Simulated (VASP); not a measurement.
# YHoRe (P1) in VASP: single point with PBE

Aim: the single point of YHoRe with PBE.

Everything below comes from runs of VASP 6.6.1. Logs are shortened: lines on timing, memory, paths and dates and some standing lists are left out, and cuts for length are marked.

## Step 1: The cell of the first run

The typed cell holds 3 atoms: a = 4.865 Å, b = 4.879 Å, c = 4.628 Å, α = 63.58°, β = 61.83°, γ = 61.87°.

## Step 2: Single point, PBE

Contents of INCAR:

```
ALGO = Normal ; EDIFF = 1E-6
ENCUT = 600 ; GGA = PE
GGA_COMPAT = F ; ISIF = 2
ISMEAR = -1 ; LASPH = T
LCHARG = F ; LMAXMIX = 6
LREAL = F ; LWAVE = F
NBANDS = 26 ; NELM = 200
PREC = Accurate ; SIGMA = 0.15
```

Contents of KPOINTS:

```
Automatic mesh
0
Gamma
  2 2 2
  0.5 0.5 0.5
```

Contents of POSCAR:

```
YHoRe
1.0
    4.1049159218      2.4274193089     -0.9612280506
    1.0092983535      3.9593662508      2.6666100531
    3.5104824228     -0.3724962577      2.9928078790
Y Ho Re
1 1 1
Direct
    0.1114070000      0.9382160000      0.5515250000
    0.5414510000      1.3196870000      0.9399230000
    0.7292370000      1.5375960000      1.1506360000
```

Potentials or basis: VASP PAW PBE potentials, release 64 (Y_sv, Ho, Re).

On the command line:

```
$ cat potpaw_PBE.64/Y_sv/POTCAR potpaw_PBE.64/Ho/POTCAR potpaw_PBE.64/Re/POTCAR > POTCAR
$ mpirun -np 1 vasp_std > vasp.out
```

OUTCAR:

```text
EDIFF = 1E-6
   ENCUT = 600
   GGA = PE
   ISIF = 2
   ISMEAR = -1
   LASPH = T
   LREAL = F
   NELM = 200
   PREC = Accurate

 ion  position               nearest neighbor table
   1  0.111  0.938  0.552-   2 2.79   3 2.95   3 2.95   3 2.96   2 3.04   2 3.08
   2  0.541  0.320  0.940-   3 2.37   1 2.79   1 3.04   1 3.08   3 3.10   3 3.25   3 3.32
   3  0.729  0.538  0.151-   2 2.37   1 2.95   1 2.95   1 2.96   2 3.10   2 3.25   2 3.32

  LATTYP: Found a triclinic cell.
 ALAT       =     8.5853993192
 B/A-ratio  =     0.5834421265
 C/A-ratio  =     2.2811325989
 COS(alpha) =     0.0030734269
 COS(beta)  =     0.4796348459
 COS(gamma) =     0.8735422746

  Lattice vectors:

 A1 = (  -7.2005334901,  -0.8954723670,   4.5890661543)
 A2 = (  -3.0956175683,   1.5319469419,   3.6278381037)
 A3 = ( -13.7389109734, -12.4010748617,  -6.4035718840)

Analysis of symmetry for initial positions (statically):
=====================================================================
 Subroutine PRICEL returns:
 Original cell was already a primitive cell.

 Routine SETGRP: Setting up the symmetry group for a
 triclinic supercell.

 Subroutine GETGRP returns: Found  1 space group operations
 (whereof  1 operations were pure point group operations)
 out of a pool of  2 trial point group operations.

The static configuration has the point symmetry C_1 .

Analysis of symmetry for dynamics (positions and initial velocities):
=====================================================================
 Subroutine PRICEL returns:
 Original cell was already a primitive cell.

 Routine SETGRP: Setting up the symmetry group for a
 triclinic supercell.

 Subroutine GETGRP returns: Found  1 space group operations
 (whereof  1 operations were pure point group operations)
 out of a pool of  2 trial point group operations.

The dynamic configuration has the point symmetry C_1 .

 Subroutine INISYM returns: Found  1 space group operations
 (whereof  1 operations are pure point group operations),
 and found     1 'primitive' translations

----------------------------------------------------------------------------------------

                                     Primitive cell

  volume of cell :      81.8318

  direct lattice vectors                    reciprocal lattice vectors
     4.104915922  2.427419309 -0.961228051     0.156942905  0.077481487 -0.174446128
     1.009298353  3.959366251  2.666610053    -0.084401705  0.191363182  0.122818699
     3.510482423 -0.372496258  2.992807879     0.125609252 -0.145620308  0.168673677

  length of vectors
     4.864839010  4.879146795  4.628081601     0.247115172  0.242544734  0.255800249

  position of ions in fractional coordinates (direct lattice)
     0.111407000  0.938216000  0.551525000
     0.541451000  0.319687000  0.939923000
     0.729237000  0.537596000  0.150636000

  ion indices of the primitive-cell ions
   primitive index   ion index
                 1           1
                 2           2
                 3           3

----------------------------------------------------------------------------------------

 KPOINTS: Automatic mesh

Automatic generation of k-mesh.
 Grid dimensions read from file:
 generate k-points for:    2    2    2

 Generating k-lattice:

  Cartesian coordinates                     Fractional coordinates (reciprocal lattice)
     0.078471453  0.038740743 -0.087223064     0.500000000 -0.000000000  0.000000000
    -0.042200853  0.095681591  0.061409350    -0.000000000  0.500000000  0.000000000
     0.062804626 -0.072810154  0.084336839     0.000000000  0.000000000  0.500000000

  Length of vectors
     0.123557586  0.121272367  0.127900125

  Shift w.r.t. Gamma in fractional coordinates (k-lattice)
     0.500000000  0.500000000  0.500000000

 Subroutine IBZKPT returns following result:
 ===========================================

 Found      4 irreducible k-points:

 Following reciprocal coordinates:
            Coordinates               Weight
  0.250000  0.250000  0.250000      2.000000
 -0.250000  0.250000  0.250000      2.000000
  0.250000 -0.250000  0.250000      2.000000
 -0.250000 -0.250000  0.250000      2.000000
   k-points           NKPTS =      4   k-points in BZ     NKDIM =      4   number of bands    NBANDS=     26
   number of dos      NEDOS =    301   number of ions     NIONS =      3
   total plane-waves  NPLWV =  64000
   dimension x,y,z NGX =    40 NGY =   40 NGZ =   40
   dimension x,y,z NGXF=    80 NGYF=   80 NGZF=   80
   ions per type =               1   1   1
   NGX,Y,Z   is equivalent  to a cutoff of  13.67, 13.63, 14.37 a.u.
   NGXF,Y,Z  is equivalent  to a cutoff of  27.34, 27.26, 28.74 a.u.
 SYSTEM =  unknown system
   PREC   = accura    normal or accurate (medium, high low for compatibility)
   ISTART =      0    job   : 0-new  1-cont  2-samecut
   ICHARG =      2    charge: 1-file 2-atom 10-const
   ISPIN  =      1    spin polarized calculation?
   LNONCOLLINEAR =      F non collinear calculations
   LSORBIT =      F    spin-orbit coupling
   LASPH  =      T    aspherical Exc in radial PAW
   ENCUT  =  600.0 eV  44.10 Ry    6.64 a.u.   9.72  9.74  9.24*2*pi/ulx,y,z
   NELM   =    200;   NELMIN=  2; NELMDL= -5     # of ELM steps
   EDIFF  = 0.1E-05   stopping-criterion for ELM
   LREAL  =      F    real-space projection
   EDIFFG = 0.1E-04   stopping-criterion for IOM
   NSW    =      0    number of steps for IOM
   IBRION =     -1    ionic relax: 0-MD 1-quasi-New 2-CG
   NFREE  =      0    steps in history (QN), initial steepest desc. (CG)
   ISIF   =      2    stress and relaxation
   ISYM   =      2    0-nonsym 1-usesym 2-fastsym
   POTIM  = 0.5000    time-step for ionic-motion
   TEBEG  =    0.0;   TEEND  =   0.0 temperature during run
   PSTRESS=    0.0 pullay stress
   NELECT =      39.0000    total number of electrons
   NUPDOWN=      -1.0000    fix difference up-down
   EMIN   =  10.00;   EMAX   =-10.00  energy-range for DOS
   EFERMI =   0.00;   METHOD = LEGACY
   ISMEAR =    -1;   SIGMA  =   0.15  broadening in eV -4-tet -1-fermi 0-gaus
   EFERMI_NEDOS =   21; number of points for ismear=-14 and -15
   IALGO  =     38    algorithm
   IMIX   =      4    mixing-type and parameters
     AMIX     =   0.40;   BMIX     =  1.00
     AMIX_MAG =   1.60;   BMIX_MAG =  1.00
  volume/ion in A,a.u.               =      27.28       184.08
  Fermi-wavevector in a.u.,A,eV,Ry     =   1.278760  2.416505 22.248606  1.635226
  Thomas-Fermi vector in A             =   2.411284
   LORBIT       =      0    0 simple, 1 ext, 2 COOP (PROOUT), +10 PAW based schemes
   GGA     = PE    functional components
   LHFCALC =     F    Hartree Fock is set to
   AEXX    =    0.0000 exact exchange contribution
   IVDW    =     0    specifies the selected vdW correction
   LEPSILON=     F    determine dielectric tensor
   LRPA    =     F    only Hartree local field effects (RPA)
 non-spin polarized calculation
  energy-cutoff  :      600.00
  volume of cell :       81.83
 maximum number of plane-waves:      2740
 NGX is ok and might be reduce to    40
   NGX = 19   NGY = 19   NGZ = 19

 number of electron      38.9999999 magnetization

 Free energy of the ion-electron system (eV)
  ---------------------------------------------------
  ext. energy  EPLUGINS =         0.00000000
  ---------------------------------------------------
  free energy    TOTEN  =       -20.03884490 eV

  energy without entropy =      -18.99434840  energy(sigma->0) =      -19.51659665

 E-fermi :   2.7486     XC(G=0): -10.2093

 val. band max:        2.7483176090   @ k =  -0.2500  -0.2500   0.2500
 cond. band min:       2.8228069362   @ k =   0.2500   0.2500   0.2500
 fundamental gap:      0.0744893272
 Fermi energy:         2.7485652481

 k-point     1 :       0.2500    0.2500    0.2500
  band No.  band energies     occupation
      1     -43.6455      2.00000
      2     -39.6727      2.00000
      3     -20.1675      2.00000
      4     -19.8025      2.00000
      5     -19.7434      2.00000
      6     -19.2302      2.00000
[... 18 lines left out ...]
     25       4.8324      0.00000
     26       5.0627      0.00000

 k-point     2 :      -0.2500    0.2500    0.2500
  band No.  band energies     occupation
      1     -43.6421      2.00000
      2     -39.6784      2.00000
      3     -20.1066      2.00000
      4     -19.9070      2.00000
      5     -19.7567      2.00000
      6     -19.1725      2.00000
[... 18 lines left out ...]
     25       4.9741      0.00000
     26       5.4945      0.00000

 k-point     3 :       0.2500   -0.2500    0.2500
  band No.  band energies     occupation
      1     -43.6432      2.00000
      2     -39.6761      2.00000
      3     -20.1621      2.00000
      4     -19.8259      2.00000
      5     -19.7525      2.00000
      6     -19.1920      2.00000
[... 18 lines left out ...]
     25       5.2734      0.00000
     26       5.4959      0.00000

 k-point     4 :      -0.2500   -0.2500    0.2500
  band No.  band energies     occupation
      1     -43.6429      2.00000
      2     -39.6765      2.00000
      3     -20.1735      2.00000
      4     -19.8755      2.00000
      5     -19.7285      2.00000
      6     -19.1762      2.00000
[... 18 lines left out ...]
     25       5.2213      0.00000
     26       5.5595      0.00000

------------------------ aborting loop because EDIFF is reached ----------------------------------------

  FORCE on cell =-STRESS in cart. coord.  units (eV):
  Direction    XX          YY          ZZ          XY          YZ          ZX
  --------------------------------------------------------------------------------------
  -------------------------------------------------------------------------------------
  Total       -0.5731604      0.1872991      2.1687156     -0.3106695     -0.6875745     -1.1969642
  in kB      -11.2218507      3.6671113     42.4610709     -6.0825674    -13.4619546    -23.4352449
  external PRESSURE =      11.6354438 kB  Pullay stress =       0.0000000 kB

 VOLUME and BASIS-vectors are now :
 -----------------------------------------------------------------------------
  energy-cutoff  :      600.00
  volume of cell :       81.83
      direct lattice vectors                 reciprocal lattice vectors
     4.104915922  2.427419309 -0.961228051     0.156942905  0.077481487 -0.174446128
     1.009298353  3.959366251  2.666610053    -0.084401705  0.191363182  0.122818699
     3.510482423 -0.372496258  2.992807879     0.125609252 -0.145620308  0.168673677

 POSITION                                       TOTAL-FORCE (eV/Angst)
 -----------------------------------------------------------------------------------
      3.34038      3.77973      4.04538        -0.446465     -0.676448     -1.274359
      5.84485      2.22997      3.14503        -0.715184     -0.264160      0.420199
      4.06486      3.84259      1.18342         1.161649      0.940608      0.854160
 -----------------------------------------------------------------------------------
    total drift:                               -0.003481     -0.002525     -0.000237

  FREE ENERGIE OF THE ION-ELECTRON SYSTEM (eV)
  ---------------------------------------------------
  free  energy   TOTEN  =       -20.0388449003 eV

  energy  without entropy=      -18.9943484028  energy(sigma->0) =      -19.51659665
```

It took 86 s on 1 thread of Intel Xeon 8481C, shared host; peak memory 0.26 GiB.

What came out:

| Quantity | Value |
| --- | --- |
| Free energy | -20.0388 eV |
| Pressure | 1.2 GPa |
| Largest force | 1.722 eV/Å |
| Band gap on the k mesh | zero (an odd number of electrons rules out a gap without spin polarisation) |

Forces on the atoms (eV/Å):
```
Y   -0.446 -0.676 -1.274
Ho  -0.715 -0.264  0.420
Re   1.162  0.941  0.854
```

Stress tensor (GPa, compression positive):
```
-1.12 -0.61 -2.34
-0.61  0.37 -1.35
-2.34 -1.35  4.25
```

Levels at points of the mesh, in eV from the Fermi level:
| k point | band 17 | band 18 | band 19 | band 20 | band 21 | band 22 | band 23 | band 24 | band 25 | band 26 |
| --- | --- | --- | --- | --- | --- | --- | --- | --- | --- | --- |
| (0.25, 0.25, 0.25) | -0.25 | -0.19 | -0.03 | 0.07 | 0.10 | 0.62 | 1.01 | 1.12 | 2.08 | 2.31 |

Caveat: the k points lie up to 0.80 Å⁻¹ apart, too coarse for converged energies and pressures of a metal; spin-orbit coupling is left out, which moves the levels of the heavy elements; semilocal functionals describe open f shells poorly, which spoils levels, moments and volumes; forces of over 1 eV/Å act on the atoms, so gaps and moduli don't describe the material at rest. Spin polarisation is off, so any magnetic state and its effect on volume and gap are missing.

The gap in the log of VASP goes by the Fermi energy; the results here count the filled bands.